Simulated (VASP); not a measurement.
Set up this calculation in VASP 6.6.1, as the native input.

```
Task                               : single point
Functional                         : HSE06
Potentials or basis                : VASP PAW PBE potentials, release 64 (Ti_sv, O, Se)
Cutoff                             : 520 eV
k mesh                             : 6 × 6 × 1
Occupations                        : fermi-dirac, width 0.02 eV
Spin                               : no spin polarisation
Dipole correction                  : yes
Grid for exact exchange (PRECFOCK) : Normal
Further INCAR settings             : ALGO = Normal; EDIFF = 1e-06; NBANDS = 19
Share of exact exchange            : 0.25
Screening parameter                : 0.2079 1/Å
```

The system is TiSeO, a slab with vacuum.

```
CELL_PARAMETERS angstrom
3.13784 0.00000 0.00000
-1.56892 2.71745 0.00000
0.00000 0.00000 30.16612
ATOMIC_POSITIONS crystal
Ti 0.33333 0.66667 0.30909
O 0.66667 0.33333 0.33734
Se 0.66667 0.33333 0.24861
```

This cell differs from its parent crystal: strain -0.5%.

One way to write it, as run:

POSCAR

```
TiSeO
1.0
    3.1378404021      0.0000000000      0.0000000000
   -1.5689202010      2.7174495012      0.0000000000
    0.0000000000      0.0000000000     30.1661190832
Ti O Se
1 1 1
Direct
    0.3333333333      0.6666666667      0.3090936235
    0.6666666667      0.3333333333      0.3373421983
    0.6666666667      0.3333333333      0.2486080494
```

INCAR.step1

```
SYSTEM = TiSeO
PREC = Accurate
ENCUT = 520
EDIFF = 1E-5
ISMEAR = -1
SIGMA = 0.02
LREAL = .False.
LASPH = .True.
NELM = 120
ALGO = Normal
ISIF = 2
LWAVE = .True.
LCHARG = .False.
LDIPOL = .True.
IDIPOL = 3
DIPOL = 0.5 0.5 0.298
GGA = PE
NBANDS = 19
GGA_COMPAT = .False.
NELMDL = -8
```

INCAR.step2

```
SYSTEM = TiSeO
PREC = Accurate
ENCUT = 520
EDIFF = 1E-6
ISMEAR = -1
SIGMA = 0.02
LREAL = .False.
LASPH = .True.
NELM = 120
ALGO = Normal
ISIF = 2
LWAVE = .False.
LCHARG = .False.
LDIPOL = .True.
IDIPOL = 3
DIPOL = 0.5 0.5 0.298
GGA = PE
LHFCALC = .True.
HFSCREEN = 0.2079
PRECFOCK = Normal
ISTART = 1
NBANDS = 19
GGA_COMPAT = .False.
```

KPOINTS

```
regular mesh
0
Gamma
  6 6 1
  0 0 0
```

Potentials or basis: VASP PAW PBE potentials, release 64 (Ti_sv, O, Se).

Launch:

```console
$ cat potpaw_PBE.64/Ti_sv/POTCAR potpaw_PBE.64/O/POTCAR potpaw_PBE.64/Se/POTCAR > POTCAR
$ cp INCAR.step1 INCAR
$ mpirun -np 1 vasp_std > vasp.out
$ cp INCAR.step2 INCAR
$ mpirun -np 1 vasp_std > vasp.out
```

Results of the run:

The largest force is 0.351 eV/Å. The band gap on the k mesh is 0.87 eV (least direct gap 2.00 eV).

Caveat: the cell differs from its parent crystal (strain -0.5%); the PAW data sets were made with another functional, which shifts forces and pressure a little.

It took 64 min on 1 thread of Intel(R) Xeon(R) Platinum 8259CL CPU @ 2.50GHz (Skylake/Cascade Lake), with other jobs on the host, peak memory 0.52 GiB.
